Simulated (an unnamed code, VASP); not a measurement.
# Hf4Br: VASP beside the unnamed code

INCAR

```
PREC = Accurate ; ENCUT = 600
EDIFF = 1E-6 ; ISMEAR = 0
SIGMA = 0.1 ; LREAL = False
LASPH = True ; NELM = 60
ALGO = Normal ; ISIF = 3
LWAVE = False ; LCHARG = False
GGA = PE ; IBRION = 2
NSW = 90 ; EDIFFG = -0.04
```

File KPOINTS:

```
regular mesh
0
Gamma
  4 4 6
```

POSCAR

```
Hf4Br
1.0
    3.7839036000     -3.9733614000      0.0000000000
    3.7839036000      3.9733614000      0.0000000000
    0.0000000000      0.0000000000      3.3978299300
Hf Br
4 1
Direct
    0.8105999900      0.1894000100      0.5000000000
    0.1894000100      0.8105999900      0.5000000000
    0.2852000000      0.2852000000      0.0000000000
    0.7148000000      0.7148000000      0.0000000000
    0.0000000000      0.0000000000      0.0000000000
```

Input for the unnamed code:

```yaml
crystal:
  lattice:
    - [3.7839036, -3.9733614, 0.0]
    - [3.7839036, 3.9733614, 0.0]
    - [0.0, 0.0, 3.39782993]
  atoms:
    - { symbol: Hf, position: [0.81059999, 0.18940001, 0.5] }
    - { symbol: Hf, position: [0.18940001, 0.81059999, 0.5] }
    - { symbol: Hf, position: [0.2852, 0.2852, 0.0] }
    - { symbol: Hf, position: [0.7148, 0.7148, 0.0] }
    - { symbol: Br, position: [0.0, 0.0, 0.0] }
basis:
  ecutwfc: 420
kpoints:
  mp_grid: { grid: [4, 4, 6] }
hamiltonian:
  xc: pbe
scf:
  occupations: { method: gaussian, width: 0.1 }
  lower_state_search: "off"
output:
  forces: true
  stress: true
  eigenvalues: true
relax:
  adjacent_minimum: "off"
  f_tol: 0.04
  max_steps: 70
  cell: { stress_tol: 0.4 }
```

Change from the starting cell: species swapped into the OsCl4 type (Cmmm, No. 65).

Alike in both runs: task relaxation of cell and atoms; functional PBE; k mesh 4 × 4 × 6; occupations gaussian, width 0.1 eV; no spin polarisation.

|  | VASP | unnamed code |
| --- | --- | --- |
| version | VASP 6.6.1 | unnamed code |
| potentials or method | VASP PAW PBE potentials, release 64 (Hf_pv, Br) | scalar-relativistic, plane waves, PAW |
| plane-wave cutoff (eV) | 600 | 420 |
| valence electrons in the cell | 47 | 111 |

VASP gave:

```
gap on the k mesh at the Fermi level, each at its own relaxed structure (eV)  : none
relaxed volume (Å³/atom)                                                      : 23.23
relaxed length of the cell vector where the two differ most in proportion (Å) : 5.929
```

Task: What did the unnamed code give for the same quantities?

Result: gap on the k mesh at the Fermi level, each at its own relaxed structure (eV): none; relaxed volume (Å³/atom): 23.35; relaxed length of the cell vector where the two differ most in proportion (Å): 5.943.

A gap of «none» marks a metal or a gap that the smearing closes. VASP's potentials hold 47 valence electrons a cell and the unnamed code's 111, so a difference there can come from the potentials and not from the codes.

Spin-orbit coupling is off throughout.

Wall times: PBE cell relaxation in the unnamed code, 3.3 min on one thread of Intel Xeon at 2.5 GHz (Skylake/Cascade Lake). The hosts were shared, so the times are rough. The unnamed code was a development build.
